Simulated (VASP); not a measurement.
# InPb26Se27 (a cell with a defect) in VASP: electric field gradients with PBE

Aim: the electric field gradients of InPb26Se27 (a cell with a defect) with PBE.

Program: VASP 6.6.1. These are calculated values, not measurements. Logs are shortened: lines on timing, memory, paths and dates and some standing lists are left out, and cuts for length are marked.

### 1 The cell of the first run

The cell holds a defect, 54 atoms: a = 12.985 Å, b = 12.985 Å, c = 12.985 Å, α = 60.00°, β = 60.00°, γ = 60.00°.

### 2 Electric field gradients, PBE

INCAR reads:

```
PREC = Accurate
ENCUT = 520
EDIFF = 1E-8
ISMEAR = -1
SIGMA = 0.01
LREAL = Auto
LASPH = T
NELM = 60
ALGO = Normal
ISIF = 2
LWAVE = F
LCHARG = F
GGA = PE
LEFG = T
NELECT = 538.0
NBANDS = 302
LUSENCCL = F
```

KPOINTS reads:

```
Automatic mesh
0
Gamma
  2 2 2
```

POSCAR reads:

```
InPb26Se27
1.0
    0.0000000000      9.1819500000      9.1819500000
    9.1819500000      0.0000000000      9.1819500000
    9.1819500000      9.1819500000      0.0000000000
In Pb Se
1 26 27
Direct
    0.0000000000      0.0000000000      0.0000000000
    0.0000000000      0.0000000000      0.3333333333
    0.0000000000      0.0000000000      0.6666666667
    0.0000000000      0.3333333333      0.0000000000
    0.0000000000      0.3333333333      0.3333333333
    0.0000000000      0.3333333333      0.6666666667
    0.0000000000      0.6666666667      0.0000000000
    0.0000000000      0.6666666667      0.3333333333
    0.0000000000      0.6666666667      0.6666666667
    0.3333333333      0.0000000000      0.0000000000
    0.3333333333      0.0000000000      0.3333333333
    0.3333333333      0.0000000000      0.6666666667
    0.3333333333      0.3333333333      0.0000000000
    0.3333333333      0.3333333333      0.3333333333
    0.3333333333      0.3333333333      0.6666666667
    0.3333333333      0.6666666667      0.0000000000
    0.3333333333      0.6666666667      0.3333333333
    0.3333333333      0.6666666667      0.6666666667
    0.6666666667      0.0000000000      0.0000000000
    0.6666666667      0.0000000000      0.3333333333
    0.6666666667      0.0000000000      0.6666666667
    0.6666666667      0.3333333333      0.0000000000
    0.6666666667      0.3333333333      0.3333333333
    0.6666666667      0.3333333333      0.6666666667
    0.6666666667      0.6666666667      0.0000000000
    0.6666666667      0.6666666667      0.3333333333
    0.6666666667      0.6666666667      0.6666666667
    0.1666666667      0.1666666667      0.1666666667
    0.1666666667      0.1666666667      0.5000000000
    0.1666666667      0.1666666667      0.8333333333
    0.1666666667      0.5000000000      0.1666666667
    0.1666666667      0.5000000000      0.5000000000
    0.1666666667      0.5000000000      0.8333333333
    0.1666666667      0.8333333333      0.1666666667
    0.1666666667      0.8333333333      0.5000000000
    0.1666666667      0.8333333333      0.8333333333
    0.5000000000      0.1666666667      0.1666666667
    0.5000000000      0.1666666667      0.5000000000
    0.5000000000      0.1666666667      0.8333333333
    0.5000000000      0.5000000000      0.1666666667
    0.5000000000      0.5000000000      0.5000000000
    0.5000000000      0.5000000000      0.8333333333
    0.5000000000      0.8333333333      0.1666666667
    0.5000000000      0.8333333333      0.5000000000
    0.5000000000      0.8333333333      0.8333333333
    0.8333333333      0.1666666667      0.1666666667
    0.8333333333      0.1666666667      0.5000000000
    0.8333333333      0.1666666667      0.8333333333
    0.8333333333      0.5000000000      0.1666666667
    0.8333333333      0.5000000000      0.5000000000
    0.8333333333      0.5000000000      0.8333333333
    0.8333333333      0.8333333333      0.1666666667
    0.8333333333      0.8333333333      0.5000000000
    0.8333333333      0.8333333333      0.8333333333
```

Potentials or basis: VASP PAW PBE potentials, release 64 (In_d, Pb_d, Se).

Started as:

```bash
> cat potpaw_PBE.64/In_d/POTCAR potpaw_PBE.64/Pb_d/POTCAR potpaw_PBE.64/Se/POTCAR > POTCAR
> mpirun -np 1 vasp_std > vasp.out
```

OUTCAR:

```text
PREC = Accurate
   ENCUT = 520
   EDIFF = 1E-8
   ISMEAR = -1
   LREAL = Auto
   LASPH = T
   NELM = 60
   ISIF = 2
   GGA = PE
   NELECT = 538.0

 ion  position               nearest neighbor table
   1  0.000  0.000  0.000-  30 3.06  34 3.06  36 3.06  46 3.06  48 3.06  52 3.06
   2  0.000  0.000  0.333-  34 3.06  46 3.06  35 3.06  28 3.06  47 3.06  53 3.06
   3  0.000  0.000  0.667-  36 3.06  48 3.06  29 3.06  47 3.06  35 3.06  54 3.06
   4  0.000  0.333  0.000-  30 3.06  46 3.06  33 3.06  28 3.06  49 3.06  51 3.06
   5  0.000  0.333  0.333-  28 3.06  47 3.06  49 3.06  29 3.06  31 3.06  50 3.06
   6  0.000  0.333  0.667-  29 3.06  30 3.06  48 3.06  51 3.06  50 3.06  32 3.06
[... 46 lines left out ...]
  53  0.833  0.833  0.500-  27 3.06  20 3.06   8 3.06   2 3.06  21 3.06   9 3.06
  54  0.833  0.833  0.833-   9 3.06  21 3.06  25 3.06  19 3.06   7 3.06   3 3.06

  LATTYP: Found a face centered cubic cell.
 ALAT       =    18.3639000000

  Lattice vectors:

 A1 = (   0.0000000000,   9.1819500000,   9.1819500000)
 A2 = (   9.1819500000,   0.0000000000,   9.1819500000)
 A3 = (   9.1819500000,   9.1819500000,   0.0000000000)

Analysis of symmetry for initial positions (statically):
=====================================================================
 Subroutine PRICEL returns:
 Original cell was already a primitive cell.

 Routine SETGRP: Setting up the symmetry group for a
 face centered cubic supercell.

 Subroutine GETGRP returns: Found 48 space group operations
 (whereof 48 operations were pure point group operations)
 out of a pool of 48 trial point group operations.

The static configuration has the point symmetry O_h .

Analysis of symmetry for dynamics (positions and initial velocities):
=====================================================================
 Subroutine PRICEL returns:
 Original cell was already a primitive cell.

 Routine SETGRP: Setting up the symmetry group for a
 face centered cubic supercell.

 Subroutine GETGRP returns: Found 48 space group operations
 (whereof 48 operations were pure point group operations)
 out of a pool of 48 trial point group operations.

The dynamic configuration has the point symmetry O_h .

 Subroutine INISYM returns: Found 48 space group operations
 (whereof 48 operations are pure point group operations),
 and found     1 'primitive' translations

----------------------------------------------------------------------------------------

                                     Primitive cell

  volume of cell :    1548.2275

  direct lattice vectors                    reciprocal lattice vectors
     0.000000000  9.181950000  9.181950000    -0.054454664  0.054454664  0.054454664
     9.181950000  0.000000000  9.181950000     0.054454664 -0.054454664  0.054454664
     9.181950000  9.181950000  0.000000000     0.054454664  0.054454664 -0.054454664

  length of vectors
    12.985238219 12.985238219 12.985238219     0.094318244  0.094318244  0.094318244

  position of ions in fractional coordinates (direct lattice)
     0.000000000  0.000000000  0.000000000
     0.000000000  0.000000000  0.333333333
     0.000000000  0.000000000  0.666666667
     0.000000000  0.333333333  0.000000000
     0.000000000  0.333333333  0.333333333
     0.000000000  0.333333333  0.666666667
[... 46 lines left out ...]
     0.833333333  0.833333333  0.500000000
     0.833333333  0.833333333  0.833333333

  ion indices of the primitive-cell ions
   primitive index   ion index
                 1           1
                 2           2
                 3           3
                 4           4
                 5           5
                 6           6
[... 46 lines left out ...]
                53          53
                54          54

[... 55 lines left out ...]
   ISIF   =      2    stress and relaxation
   ISYM   =      2    0-nonsym 1-usesym 2-fastsym
   POTIM  = 0.5000    time-step for ionic-motion
   TEBEG  =    0.0;   TEEND  =   0.0 temperature during run
   PSTRESS=    0.0 pullay stress
   NELECT =     538.0000    total number of electrons
   NUPDOWN=      -1.0000    fix difference up-down
   EMIN   =  10.00;   EMAX   =-10.00  energy-range for DOS
   EFERMI =   0.00;   METHOD = LEGACY
   ISMEAR =    -1;   SIGMA  =   0.01  broadening in eV -4-tet -1-fermi 0-gaus
   EFERMI_NEDOS =   21; number of points for ismear=-14 and -15
   IALGO  =     38    algorithm
   IMIX   =      4    mixing-type and parameters
     AMIX     =   0.40;   BMIX     =  1.00
     AMIX_MAG =   1.60;   BMIX_MAG =  1.00
  volume/ion in A,a.u.               =      28.67       193.48
  Fermi-wavevector in a.u.,A,eV,Ry     =   1.150952  2.174985 18.023519  1.324691
  Thomas-Fermi vector in A             =   2.287613
   LORBIT       =      0    0 simple, 1 ext, 2 COOP (PROOUT), +10 PAW based schemes
   GGA     = PE    functional components
   LHFCALC =     F    Hartree Fock is set to
   AEXX    =    0.0000 exact exchange contribution
   IVDW    =     0    specifies the selected vdW correction
   LEPSILON=     F    determine dielectric tensor
   LRPA    =     F    only Hartree local field effects (RPA)
 non-spin polarized calculation
  energy-cutoff  :      520.00
  volume of cell :     1548.23
 maximum number of plane-waves:     41674
 NGX is ok and might be reduce to    98

 number of electron     538.0000002 magnetization

 Free energy of the ion-electron system (eV)
  ---------------------------------------------------
  ext. energy  EPLUGINS =         0.00000000
  ---------------------------------------------------
  free energy    TOTEN  =      -224.47844515 eV

  energy without entropy =     -224.47228021  energy(sigma->0) =     -224.47536268

 E-fermi :   4.8353     XC(G=0):  -9.5074

 val. band max:        4.8241895676   @ k =   0.5000   0.0000   0.0000
 cond. band min:       4.8873103196   @ k =   0.5000   0.5000   0.0000
 fundamental gap:      0.0631207520
 Fermi energy:         4.8353266363

 k-point     1 :       0.0000    0.0000    0.0000
  band No.  band energies     occupation
      1     -11.9057      2.00000
      2     -11.8854      2.00000
      3     -11.8854      2.00000
      4     -11.8811      2.00000
      5     -11.8811      2.00000
      6     -11.8811      2.00000
[... 841 lines left out ...]
    280       6.9025      0.00000
    281       6.9302      0.00000
 [bands above 281 left out]

------------------------ aborting loop because EDIFF is reached ----------------------------------------

  FORCE on cell =-STRESS in cart. coord.  units (eV):
  Direction    XX          YY          ZZ          XY          YZ          ZX
  --------------------------------------------------------------------------------------
  -------------------------------------------------------------------------------------
  Total        7.7977703      7.7977703      7.7977703      0.0000000      0.0000000      0.0000000
  in kB        8.0694931      8.0694931      8.0694931      0.0000000      0.0000000      0.0000000
  external PRESSURE =       8.0694931 kB  Pullay stress =       0.0000000 kB

 VOLUME and BASIS-vectors are now :
 -----------------------------------------------------------------------------
  energy-cutoff  :      520.00
  volume of cell :     1548.23
      direct lattice vectors                 reciprocal lattice vectors
     0.000000000  9.181950000  9.181950000    -0.054454664  0.054454664  0.054454664
     9.181950000  0.000000000  9.181950000     0.054454664 -0.054454664  0.054454664
     9.181950000  9.181950000  0.000000000     0.054454664  0.054454664 -0.054454664

 POSITION                                       TOTAL-FORCE (eV/Angst)
 -----------------------------------------------------------------------------------
      0.00000      0.00000      0.00000         0.000000     -0.000000      0.000000
      3.06065      3.06065      0.00000         0.017847      0.017847      0.000000
      6.12130      6.12130      0.00000        -0.017847     -0.017847      0.000000
      3.06065      0.00000      3.06065         0.017847     -0.000000      0.017847
      6.12130      3.06065      3.06065        -0.011439      0.011439      0.011439
      9.18195      6.12130      3.06065         0.000000     -0.017847      0.017847
[... 46 lines left out ...]
     12.24260     12.24260     15.30325        -0.010547     -0.010547      0.010547
     15.30325     15.30325     15.30325         0.010547      0.010547      0.010547
 -----------------------------------------------------------------------------------
    total drift:                               -0.000000     -0.000000      0.000000

  FREE ENERGIE OF THE ION-ELECTRON SYSTEM (eV)
  ---------------------------------------------------
  free  energy   TOTEN  =      -224.4784451493 eV

  energy  without entropy=     -224.4722802106  energy(sigma->0) =     -224.47536268

 Electric field gradients (V/A^2)
---------------------------------------------------------------------
 ion       V_xx      V_yy      V_zz      V_xy      V_xz      V_yz
---------------------------------------------------------------------
   1      -0.000    -0.000     0.000     0.001     0.001     0.001
   2       3.141     3.141    -6.281     1.987    -0.001    -0.001
   3       3.141     3.141    -6.281     1.987    -0.001    -0.001
   4       3.141    -6.281     3.141    -0.001     1.987    -0.001
   5       0.001    -0.000    -0.000    -0.367    -0.367     0.366
   6      -6.279     3.140     3.140    -0.001    -0.001    -1.989
[... 46 lines left out ...]
  53      -0.000    -0.000     0.000     1.778    -1.778    -1.778
  54       0.000    -0.000     0.000     1.778     1.778     1.778
---------------------------------------------------------------------

 Electric field gradients after diagonalization (V/A^2)
 (convention: |V_zz| > |V_xx| > |V_yy|)
----------------------------------------------------------------------
 ion       V_xx      V_yy      V_zz     asymmetry (V_yy - V_xx)/ V_zz
----------------------------------------------------------------------
   1      -0.001    -0.001     0.003       0.000
   2       5.128     1.153    -6.281       0.633
   3       5.128     1.153    -6.281       0.633
   4       5.128     1.153    -6.281       0.633
   5      -0.367    -0.366     0.733       0.001
   6       5.129     1.151    -6.279       0.633
[... 46 lines left out ...]
  53      -1.778    -1.778     3.555       0.000
  54      -1.778    -1.778     3.555       0.000
----------------------------------------------------------------------

           NMR quadrupolar parameters

 Cq : quadrupolar parameter    Cq=e*Q*V_zz/h
 eta: asymmetry parameters     (V_yy - V_xx)/ V_zz
 Q  : nuclear electric quadrupole moment in mb (millibarn)
----------------------------------------------------------------------
 ion       Cq(MHz)       eta       Q (mb)
----------------------------------------------------------------------
   1       0.000       0.000       1.000
   2      -0.015       0.633       1.000
   3      -0.015       0.633       1.000
   4      -0.015       0.633       1.000
   5       0.002       0.001       1.000
   6      -0.015       0.633       1.000
[... 46 lines left out ...]
  53       0.009       0.000       1.000
  54       0.009       0.000       1.000
----------------------------------------------------------------------
```

Run time: 4.5 min. Hardware: 1 × NVIDIA H100 80GB with 1 thread of AMD EPYC 7R13 (Zen 3), shared host; peak memory 2.6 GiB.

Results:

| Item | Value |
| --- | --- |
| Free energy | -224.4784 eV |
| Largest force | 0.419 eV/Å |
| Largest electric field gradient by atom | In +0.0; Pb -6.3, +0.7, +2.9 (each value once); Se +3.6, +60.1, -6.4, -0.0 (each value once) V/Å² |

Forces on the atoms (eV/Å):
```
In   0.000  0.000  0.000
Pb   0.018  0.018  0.000
Pb  -0.018 -0.018  0.000
Pb   0.018  0.000  0.018
Pb  -0.011  0.011  0.011
Pb   0.000 -0.018  0.018
Pb  -0.018  0.000 -0.018
Pb   0.000  0.018 -0.018
Pb   0.011 -0.011 -0.011
Pb   0.000  0.018  0.018
Pb   0.011 -0.011  0.011
Pb  -0.018  0.000  0.018
Pb   0.011  0.011 -0.011
Pb  -0.011 -0.011 -0.011
Pb   0.000  0.000  0.029
Pb  -0.018  0.018  0.000
Pb   0.000  0.029  0.000
Pb  -0.029  0.000  0.000
Pb   0.000 -0.018 -0.018
Pb   0.018  0.000 -0.018
Pb  -0.011  0.011 -0.011
Pb   0.018 -0.018  0.000
Pb   0.029  0.000  0.000
Pb   0.000 -0.029  0.000
Pb  -0.011 -0.011  0.011
Pb   0.000  0.000 -0.029
Pb   0.011  0.011  0.011
Se  -0.011 -0.011 -0.011
Se   0.011  0.011 -0.011
Se   0.000  0.000 -0.419
Se   0.011 -0.011  0.011
Se   0.000  0.018  0.018
Se  -0.018  0.000  0.018
Se   0.000 -0.419  0.000
Se  -0.018  0.018  0.000
Se   0.419  0.000  0.000
Se  -0.011  0.011  0.011
Se   0.018  0.000  0.018
Se   0.000 -0.018  0.018
Se   0.018  0.018  0.000
Se   0.000  0.000  0.000
Se  -0.018 -0.018  0.000
Se   0.000  0.018 -0.018
Se  -0.018  0.000 -0.018
Se   0.011 -0.011 -0.011
Se  -0.419  0.000  0.000
Se   0.018 -0.018  0.000
Se   0.000  0.419  0.000
Se   0.018  0.000 -0.018
Se   0.000 -0.018 -0.018
Se  -0.011  0.011 -0.011
Se   0.000  0.000  0.419
Se  -0.011 -0.011  0.011
Se   0.011  0.011  0.011
```

Electric field gradients, principal values (V/Å²):
```
 atom    least   middle  greatest (by size)
 1 In   -0.001   -0.001               0.003
 2 Pb    1.153    5.128              -6.281
 3 Pb    1.153    5.128              -6.281
 4 Pb    1.153    5.128              -6.281
 5 Pb   -0.366   -0.367               0.733
 6 Pb    1.151    5.129              -6.279
 7 Pb    1.153    5.128              -6.281
 8 Pb    1.151    5.129              -6.279
 9 Pb   -0.366   -0.367               0.733
10 Pb    1.153    5.128              -6.281
11 Pb   -0.366   -0.367               0.733
12 Pb    1.151    5.129              -6.279
13 Pb   -0.366   -0.367               0.733
14 Pb   -0.365   -0.365               0.731
15 Pb   -1.448   -1.449               2.897
16 Pb    1.151    5.129              -6.279
17 Pb   -1.448   -1.449               2.897
18 Pb   -1.448   -1.449               2.897
19 Pb    1.153    5.128              -6.281
20 Pb    1.151    5.129              -6.279
21 Pb   -0.366   -0.367               0.733
22 Pb    1.151    5.129              -6.279
23 Pb   -1.448   -1.449               2.897
24 Pb   -1.448   -1.449               2.897
25 Pb   -0.366   -0.367               0.733
26 Pb   -1.448   -1.449               2.897
27 Pb   -0.365   -0.365               0.731
28 Se   -1.778   -1.778               3.555
29 Se   -1.778   -1.778               3.555
30 Se  -30.026  -30.026              60.051
31 Se   -1.778   -1.778               3.555
32 Se    0.941    5.477              -6.418
33 Se    0.941    5.477              -6.418
34 Se  -30.026  -30.026              60.051
35 Se    0.941    5.477              -6.418
36 Se  -30.026  -30.026              60.051
37 Se   -1.778   -1.778               3.555
38 Se    0.941    5.477              -6.418
39 Se    0.941    5.477              -6.418
40 Se    0.941    5.477              -6.418
41 Se    0.000    0.000              -0.001
42 Se    0.941    5.477              -6.418
43 Se    0.941    5.477              -6.418
44 Se    0.941    5.477              -6.418
45 Se   -1.778   -1.778               3.555
46 Se  -30.026  -30.026              60.051
47 Se    0.941    5.477              -6.418
48 Se  -30.026  -30.026              60.051
49 Se    0.941    5.477              -6.418
50 Se    0.941    5.477              -6.418
51 Se   -1.778   -1.778               3.555
52 Se  -30.026  -30.026              60.051
53 Se   -1.778   -1.778               3.555
54 Se   -1.778   -1.778               3.555
```

Caveat: the cell carries a net charge on a neutralising background, which shifts energy and pressure; the cell is charged against a uniform background, so pressure and absolute levels hang on convention; without QUAD_EFG the Cq values of the log hold for a quadrupole moment of 1 mb, not for the nuclei; spin-orbit coupling is left out, which moves the levels of the heavy elements.
